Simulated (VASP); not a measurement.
Eu: relaxation of cell and atoms with PBEsol

The system is Eu.

```xyz
1
Lattice="-2.3030 2.3030 2.3030 2.3030 -2.3030 2.3030 2.3030 2.3030 -2.3030" Properties=species:S:1:pos:R:3 pbc="T T T"
Eu    0.0000    0.0000    0.0000
```

- Program: VASP 6.6.1
- Task: relaxation of cell and atoms
- Functional: PBEsol
- Potentials or basis: VASP PAW PBE potentials, release 64 (Eu)
- Cutoff: 600 eV
- k mesh: 7 × 7 × 7
- Occupations: gaussian, width 0.1 eV
- Spin: collinear spin, ferromagnetic start
- Starting moments: [7.0] μB
- Dipole correction: no
- Further INCAR settings: ALGO = Normal; EDIFF = 1e-07; IBRION = 2; EDIFFG = -0.03; NSW = 50; ISIF = 3

The relaxed volume is 37.11 Å³/atom and the relaxed cell is a = 3.640 Å, b = 3.640 Å, c = 3.640 Å, α = 109.47°, β = 109.47°, γ = 109.47°. The space group after relaxing (to 0.1 Å) is Im-3m (No. 229), the energy gained by relaxing is 118.0 meV/atom and the ionic steps are 4. The pressure after relaxing is 0.1 GPa and the net moment is 7.21 μB per cell. The site moments are Eu +6.65 μB and the valence electrons inside the program's atomic spheres are Eu 14.72.

Step by step:
| step | energy change (eV) | largest force (eV/Å) | pressure (GPa) | volume (Å³) |
| --- | --- | --- | --- | --- |
| 1 | 0.0000 | 0.0000 | -2.72 | 48.86 |
| 2 | -0.0812 | 0.0000 | -1.78 | 43.22 |
| 3 | -0.1147 | 0.0000 | -0.62 | 38.97 |
| 4 | -0.1180 | 0.0000 | 0.09 | 37.11 |

Final structure:
```
Eu
1.0
    -2.10129    2.10129    2.10129
     2.10129   -2.10129    2.10129
     2.10129    2.10129   -2.10129
Eu
1
Direct
  0.00000 0.00000 0.00000
```

Levels at points of the mesh, in eV from the Fermi level:
Spin up:
| k point | band 8 | band 9 | band 10 | band 11 | band 12 | band 13 | band 14 | band 15 | band 16 |
| --- | --- | --- | --- | --- | --- | --- | --- | --- | --- |
| (0.00, 0.00, 0.00) | -0.55 | -0.33 | -0.33 | -0.33 | -0.28 | 1.87 | 1.87 | 1.87 | 3.88 |
Spin down:
```
           k point  band 2  band 3  band 4  band 5  band 6  band 7  band 8  band 9
(0.00, 0.00, 0.00)  -17.64  -17.64  -17.64   -3.75    2.93    2.93    2.93    3.83
```

It took 7.1 min on 1 thread of Intel Xeon 8481C, on a shared host, peak memory 0.24 GiB.

Caveat: the volume moved by over 15 % at a fixed basis, so the end points are rough; the PAW data sets were made with another functional, which shifts forces and pressure a little; spin-orbit coupling is left out, which moves the levels of the heavy elements; semilocal functionals describe open f shells poorly, which spoils levels, moments and volumes. The state reached can hang on the start; a lower one may exist.
